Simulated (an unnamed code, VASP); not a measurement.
## Ga4SbAs3 in VASP and in the unnamed code

File POSCAR:

```
Ga4SbAs3
1.0
    4.0964439607      0.0000000000      0.0000000000
    0.0000000000      4.0964439607      0.0000000000
    0.0000000000      0.0000000000     11.5381501036
As Ga Sb
3 4 1
Direct
    0.0000000000      0.0000000000      0.2407500745
    0.5000000000      0.5000000000      0.0000000000
    0.0000000000      0.0000000000      0.7592499255
    0.0000000000      0.5000000000      0.1202596113
    0.5000000000      0.0000000000      0.8797403887
    0.0000000000      0.5000000000      0.6387057181
    0.5000000000      0.0000000000      0.3612942819
    0.5000000000      0.5000000000      0.5000000000
```

Contents of INCAR.step1:

```
  PREC = Accurate
  ENCUT = 560
  ISMEAR = -1
  SIGMA = 0.02
  LREAL = F
  LASPH = T
  NELM = 120
  NBANDS = 66
  GGA = PE
  ALGO = Normal
  EDIFF = 1E-5
  LWAVE = T
  LCHARG = F
  GGA_COMPAT = F
```

INCAR.step2

```
  PREC = Accurate
  ENCUT = 560
  EDIFF = 1E-6
  ISMEAR = -1
  SIGMA = 0.02
  LREAL = F
  LASPH = T
  NELM = 120
  ALGO = Normal
  ISIF = 2
  LWAVE = F
  LCHARG = T
  METAGGA = R2SCAN
  LMIXTAU = T
  LELF = T
  LVHAR = T
  NBANDS = 66
  ISTART = 1
  GGA_COMPAT = F
```

KPOINTS

```
Automatic mesh
0
Gamma
  6 6 2
```

Input for the unnamed code:

```yaml
crystal:
  lattice:
    - [4.0964439607, 0.0, 0.0]
    - [0.0, 4.0964439607, 0.0]
    - [0.0, 0.0, 11.5381501036]
  atoms:
    - { symbol: As, position: [0.0, 0.0, 0.2407500745] }
    - { symbol: Ga, position: [0.0, 0.5, 0.1202596113] }
    - { symbol: As, position: [0.5, 0.5, 0.0] }
    - { symbol: Ga, position: [0.5, 0.0, 0.8797403887] }
    - { symbol: As, position: [0.0, 0.0, 0.7592499255] }
    - { symbol: Ga, position: [0.0, 0.5, 0.6387057181] }
    - { symbol: Sb, position: [0.5, 0.5, 0.5] }
    - { symbol: Ga, position: [0.5, 0.0, 0.3612942819] }
kpoints:
  mp_grid: { grid: [6, 6, 2] }
  band_path:
    path:
      - [0.0, 0.0, 0.0]
      - [0.0, 0.5, 0.0]
      - [0.5, 0.5, 0.0]
      - [0.0, 0.0, 0.5]
      - [0.0, 0.5, 0.5]
      - [0.5, 0.5, 0.5]
    npoints: 1
hamiltonian:
  xc: r2scan
scf:
  occupations: { method: fermi_dirac, width: 0.02 }
  n_extra_bands: 6
output:
  forces: true
  stress: true
  eigenvalues: true
```

Alike in both runs: task single point; functional r2SCAN; k mesh 6 × 6 × 2; occupations fermi-dirac, width 0.02 eV; no spin polarisation.

```csv
,VASP,unnamed code
version,VASP 6.6.1,unnamed code
potentials or method,"VASP PAW PBE potentials, release 64 (As_d, Ga_d, Sb_d_GW)","plane waves, PAW"
plane-wave cutoff (eV),560,500
valence electrons in the cell,112,112
```

```tsv
	VASP	unnamed code	unnamed code less VASP
pressure (GPa)	0.0	0.0	-0.05
```

VASP's potentials were made for PBE, not for r2SCAN.

Spin-orbit coupling is off throughout.

Time and hardware:

|  | VASP | unnamed code |
| --- | --- | --- |
| wall time | not given | 16 s |
| run on | 1 core | 4 threads |
| processor | Intel Xeon 6975P-C (Granite Rapids) | Arm Neoverse V1 |
| launch command | `mpirun -np 1 vasp_std > vasp.out` | `dft run input.yaml --threads 4 --pin off --max-ram 6451MiB --backend cpu --events-out ev --progress --plain --runs-dir out` |

Each run was timed once on a host shared with other jobs, which can slow it. A run may also have computed things that aren't shown. The unnamed code was a development build. These times show the scale of the cost.
